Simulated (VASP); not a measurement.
# HfC (P-6m2) in VASP: further runs, part 2 of 2

VASP 6.6.1. Earlier steps stand in the parts before.

## Step 3: Single point, PBE

This run uses another cell than the first one, of 13.21 Å³/atom.

INCAR reads:

```
  PREC = Accurate
  ENCUT = 600
  EDIFF = 1E-6
  ISMEAR = 0
  SIGMA = 0.01
  LREAL = False
  LASPH = True
  NELM = 120
  ALGO = Normal
  ISIF = 2
  LWAVE = False
  LCHARG = False
  GGA = PE
  NBANDS = 14
  GGA_COMPAT = False
```

KPOINTS reads:

```
Automatic mesh
0
Gamma
  12 12 12
```

POSCAR reads:

```
HfC
1.0
    3.2359550853      0.0000000000      0.0000000000
   -1.6179775426      2.8024193094      0.0000000000
    0.0000000000      0.0000000000      2.9132827347
Hf C
1 1
Direct
    0.3333333333      0.6666666667      0.0000000000
    0.6666666667      0.3333333333      0.5000000000
```

Potentials or basis: VASP PAW PBE potentials, release 64 (Hf_pv, C).

Started as:

```
cat potpaw_PBE.64/Hf_pv/POTCAR potpaw_PBE.64/C/POTCAR > POTCAR
mpirun -np 1 vasp_std > vasp.out
```

It took 37 s on 1 thread of Intel Xeon (Emerald Rapids), shared host; peak memory 0.2 GiB.

Results (log left out):

```
Free energy            : -19.5160 eV
Pressure               : -0.9 GPa
Band gap on the k mesh : zero (bands 7 and 8 overlap by 0.03 eV)
```

Stress tensor (GPa, compression positive):
```
-0.68  0.00  0.00
 0.00 -0.68  0.00
 0.00  0.00 -1.35
```

Levels at points of the mesh, in eV from the Fermi level:
```csv
k point,band 5,band 6,band 7,band 8,band 9,band 10
"(0.00, 0.00, 0.00)",-1.51,-1.51,-1.09,1.70,4.92,6.28
"(0.50, 0.00, 0.00)",-4.80,-0.78,-0.43,0.33,5.55,5.82
"(0.00, 0.00, 0.50)",-5.97,-0.38,-0.38,2.18,2.18,5.36
"(0.50, 0.00, 0.50)",-3.87,-2.26,-2.22,1.76,6.50,7.08
```

Caveat: spin-orbit coupling is left out, which moves the levels of the heavy elements.

## Step 4: Single point, PBE

This run uses another cell than the first one, of 13.21 Å³/atom.

INCAR reads:

```
SYSTEM = HfC
PREC = Accurate
ENCUT = 600
EDIFF = 1E-6
ISMEAR = 0
SIGMA = 0.01
LREAL = .FALSE.
LASPH = .TRUE.
NELM = 120
ALGO = Normal
ISIF = 2
LWAVE = .FALSE.
LCHARG = .FALSE.
GGA = PE
NBANDS = 14
GGA_COMPAT = .FALSE.
```

KPOINTS reads:

```
Automatic mesh
0
G
  12 12 12
  0 0 0
```

POSCAR is that of step 3.

Potentials or basis: VASP PAW PBE potentials, release 64 (Hf_pv, C).

Started as:

```
cat potpaw_PBE.64/Hf_pv/POTCAR potpaw_PBE.64/C/POTCAR > POTCAR
mpirun -np 1 vasp_std > vasp.out
```

OUTCAR:

```text
SYSTEM = HfC
   PREC = Accurate
   ENCUT = 600
   EDIFF = 1E-6
   ISMEAR = 0
   LREAL = .FALSE.
   LASPH = .TRUE.
   NELM = 120
   ISIF = 2
   GGA = PE

 ion  position               nearest neighbor table
   1  0.333  0.667  0.000-   2 2.37   2 2.37   2 2.37   2 2.37   2 2.37   2 2.37
   2  0.667  0.333  0.500-   1 2.37   1 2.37   1 2.37   1 2.37   1 2.37   1 2.37

  LATTYP: Found a hexagonal cell.
 ALAT       =     3.2359550853
 C/A-ratio  =     0.9002852814

  Lattice vectors:

 A1 = (   3.2359550853,   0.0000000000,   0.0000000000)
 A2 = (  -1.6179775426,   2.8024193094,   0.0000000000)
[... 587 lines left out ...]
     11      12.4663      0.00000
     12      12.9097      0.00000
     13      15.0097      0.00000
     14      18.8603      0.00000

 [... further k-points ...]
[... 5 lines left out ...]
  --------------------------------------------------------------------------------------
  -------------------------------------------------------------------------------------
  Total       -0.1117362     -0.1117362     -0.2223411     -0.0000000      0.0000000      0.0000000
  in kB       -6.7762029     -6.7762029    -13.4837908     -0.0000000      0.0000000      0.0000000
  external PRESSURE =      -9.0120655 kB  Pullay stress =       0.0000000 kB

 VOLUME and BASIS-vectors are now :
 -----------------------------------------------------------------------------
  energy-cutoff  :      600.00
  volume of cell :       26.42
      direct lattice vectors                 reciprocal lattice vectors
     3.235955085  0.000000000  0.000000000     0.309027775  0.178417269  0.000000000
    -1.617977543  2.802419309  0.000000000     0.000000000  0.356834538  0.000000000
     0.000000000  0.000000000  2.913282735     0.000000000  0.000000000  0.343255390

 POSITION                                       TOTAL-FORCE (eV/Angst)
 -----------------------------------------------------------------------------------
     -0.00000      1.86828      0.00000        -0.000000      0.000000      0.000000
      1.61798      0.93414      1.45664         0.000000      0.000000      0.000000
 -----------------------------------------------------------------------------------
    total drift:                               -0.000000      0.000000     -0.000000

  FREE ENERGIE OF THE ION-ELECTRON SYSTEM (eV)
  ---------------------------------------------------
  free  energy   TOTEN  =       -19.5160008043 eV

  energy  without entropy=      -19.5159536136  energy(sigma->0) =      -19.51597721
```

OSZICAR:

```text
N       E                     dE             d eps       ncg     rms          rms(c)
DAV:   1     0.319321710235E+02    0.31932E+02   -0.82764E+03  3732   0.108E+03
DAV:   2    -0.212575526842E+02   -0.53190E+02   -0.49832E+02  4756   0.223E+02
DAV:   3    -0.231729390657E+02   -0.19154E+01   -0.19089E+01  4582   0.307E+01
DAV:   4    -0.231829855219E+02   -0.10046E-01   -0.10046E-01  4318   0.275E+00
DAV:   5    -0.231830611264E+02   -0.75605E-04   -0.75604E-04  4648   0.213E-01    0.494E+01
DAV:   6    -0.196739887153E+02    0.35091E+01   -0.13581E+01  4096   0.193E+01    0.387E+01
DAV:   7    -0.195479230850E+02    0.12607E+00   -0.83628E-01  4684   0.578E+00    0.257E+01
DAV:   8    -0.195274507531E+02    0.20472E-01   -0.15650E-01  5092   0.281E+00    0.865E+00
DAV:   9    -0.195161816469E+02    0.11269E-01   -0.32679E-02  4366   0.105E+00    0.152E+00
DAV:  10    -0.195160105141E+02    0.17113E-03   -0.14857E-03  4774   0.267E-01    0.635E-02
DAV:  11    -0.195159995435E+02    0.10971E-04   -0.92342E-05  4588   0.708E-02    0.579E-02
DAV:  12    -0.195160010432E+02   -0.14997E-05   -0.57889E-06  4582   0.175E-02    0.136E-02
DAV:  13    -0.195160008043E+02    0.23881E-06   -0.33793E-07  3056   0.380E-03
   1 F= -.19516001E+02 E0= -.19515977E+02  d E =-.471908E-04
```

stdout:

```text
POSCAR found type information on POSCAR HfC
 POSCAR found :  2 types and       2 ions
 scaLAPACK will be used
 LDA part: xc-table for (Slater+PW92), standard interpolation
 POSCAR, INCAR and KPOINTS ok, starting setup
 FFT: planning ... GRIDC
 FFT: planning ... GRID_SOFT
 FFT: planning ... GRID
 WAVECAR not read
 entering main loop
```

It took 41 s on 1 thread of Intel Xeon 8481C, shared host; peak memory 0.2 GiB.

Results:

* Free energy: -19.5160 eV
* Pressure: -0.9 GPa
* Band gap on the k mesh: zero (bands 7 and 8 overlap by 0.03 eV)

Caveat: spin-orbit coupling is left out, which moves the levels of the heavy elements.
